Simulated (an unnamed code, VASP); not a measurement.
**One calculation of K, two programs**

```
K
1.0
     4.14417    0.00000    0.00000
    -2.07208    3.58895    0.00000
     0.00000    0.00000    6.71355
K
2
Direct
  0.33333 0.66667 0.25000
  0.66667 0.33333 0.75000
```

Change from the starting cell: volume scaled by 0.7, LAPW.

Alike in both runs: task single point; functional PBEsol; k mesh 10 × 10 × 5; occupations fermi-dirac, width 0.05 eV; no spin polarisation.

```csv
,VASP,unnamed code
version,VASP 6.6.1,unnamed code
potentials or method,"VASP PAW PBE potentials, release 64 (K_sv), cutoff 520 eV","all-electron LAPW, scalar-relativistic"
```

|  | VASP | unnamed code | unnamed code less VASP |
| --- | --- | --- | --- |
| pressure (GPa) | 2.5 | 2.5 | +0.01 |
| traceless stress, the component that is largest in VASP (GPa) | 0.05 | 0.05 | 0.000 |

VASP's potentials were made for PBE, not for PBEsol. The unnamed code ran all-electron here, and VASP with PAW potentials.

Cost of the runs:

|  | VASP | unnamed code |
| --- | --- | --- |
| wall time | not given | 3.8 s |
| run on | 1 core | 1 thread |
| processor | Intel Xeon Platinum 8488C (Sapphire Rapids) | Arm Neoverse V1 |
| launch command | `mpirun -np 1 vasp_std > vasp.out` | `dft run input.yaml --threads 1 --pin off --max-ram 2048MiB --backend cpu --events-out ev --progress --plain --runs-dir out` |

Each run was timed once on a shared host, so it is rough. A run may also have computed things that aren't shown. The unnamed code was a development build.
